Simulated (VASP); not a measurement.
HfO2, a slab with vacuum:

```
CELL_PARAMETERS angstrom
3.23213 0.00000 0.00000
-1.61606 2.79910 0.00000
0.00000 0.00000 29.27600
ATOMIC_POSITIONS crystal
Hf 0.00000 0.00000 0.30742
O 0.33333 0.66667 0.34020
O 0.66667 0.33333 0.27464
```

Base run:

| Quantity | Value |
| --- | --- |
| Program | VASP 6.6.1 |
| Functional | r2SCANh |
| Potentials or basis | VASP PAW PBE potentials, release 64 (Hf_pv, O) |
| Cutoff | 520 eV |
| k mesh | 6 × 6 × 1 |
| Occupations | gaussian, width 0.01 eV |
| Spin | no spin polarisation |

Its results: band gap on the k mesh 6.37 eV, indirect (least direct gap 6.62 eV); largest force 0.350 eV/Å.

Task: The run is repeated on the same cell with these changes: functional from r2SCANh to HSE06; further incar settings from ALGO = Normal; EDIFF = 1e-07; NBANDS = 18 to ALGO = Normal; EDIFF = 1e-06; NBANDS = 18. What comes out?

Result: Band gap on the k mesh 6.55 eV, indirect (least direct gap 6.80 eV); largest force 0.344 eV/Å.

Caveats: the PAW data sets were made with another functional, which shifts forces and pressure a little; spin-orbit coupling is left out, which moves the levels of the heavy elements.

A k mesh can miss the band edges.

Wall times with 3 atoms in the input: HSE06 single point, 21 min on one MPI rank of Intel Xeon 6975P-C (Granite Rapids); r2SCANh single point, 63 min on one MPI rank of Intel Xeon Platinum 8375C (Ice Lake). Launch command: `mpirun -np 1 vasp_std > vasp.out`. This isn't a like-for-like benchmark. The hosts were shared with other jobs.
